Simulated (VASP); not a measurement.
Write the native input for VASP 6.6.1 that does the following.

* Task: relaxation of cell and atoms
* Functional: PBE
* Potentials or basis: VASP PAW PBE potentials, release 64 (Mo_sv, W_sv, C)
* Cutoff: 600 eV
* k mesh: 12 × 12 × 4
* Occupations: gaussian, width 0.1 eV
* Spin: no spin polarisation
* Dipole correction: no
* Further INCAR settings: ALGO = Normal; EDIFF = 1e-07; IBRION = 2; EDIFFG = -0.01; NSW = 100; ISIF = 3

The structure of MoW2C4 lies in POSCAR:

```
MoW2C4
1.0
    2.7891372489      0.0000000000      0.0000000000
   -1.3945686244      2.4154637122      0.0000000000
    0.0000000000      0.0000000000     10.6354428065
Mo W C
1 2 4
Direct
    0.0000000000      0.0000000000      0.0000000000
    0.0000000000      0.0000000000      0.2681618694
    0.0000000000      0.0000000000      0.7318381306
    0.3333333333      0.6666666667      0.5000000000
    0.6666666667      0.3333333333      0.5000000000
    0.3333333333      0.6666666667      0.1376436780
    0.3333333333      0.6666666667      0.8623563220
```

These files were run (other wordings do the same):

INCAR

```
ALGO = Normal
EDIFF = 1E-7
EDIFFG = -0.01
ENCUT = 600
GGA = PE
GGA_COMPAT = F
IBRION = 2
ISIF = 3
ISMEAR = 0
LASPH = T
LCHARG = F
LREAL = F
LWAVE = F
NELM = 120
NELMIN = 4
NSW = 100
PREC = Accurate
SIGMA = 0.1
```

KPOINTS

```
k-points
0
Gamma
  12 12 4
```

Potentials or basis: VASP PAW PBE potentials, release 64 (Mo_sv, W_sv, C).

The run is started by

```sh
$ cat potpaw_PBE.64/Mo_sv/POTCAR potpaw_PBE.64/W_sv/POTCAR potpaw_PBE.64/C/POTCAR > POTCAR
$ mpirun -np 1 vasp_std > vasp.out
```

It gave:

```
Relaxed volume                        : 10.30 Å³/atom
Relaxed cell                          : a = 2.786 Å, b = 2.786 Å, c = 10.724 Å, α = 90.00°, β = 90.00°, γ = 120.00°
Space group after relaxing (to 0.1 Å) : P-6m2 (No. 187)
Energy gained by relaxing             : 0.5 meV/atom
Ionic steps                           : 11
Pressure after relaxing               : 0.0 GPa
Largest force after relaxing          : 0.004 eV/Å
Band gap on the k mesh                : zero (bands 29 and 30 overlap by 0.92 eV)
```

Caveat: spin-orbit coupling is left out, which moves the levels of the heavy elements.

Wall time 32 min on 1 thread of Oxide Virtual Turin-like Processor, on a shared host, peak memory 0.32 GiB.
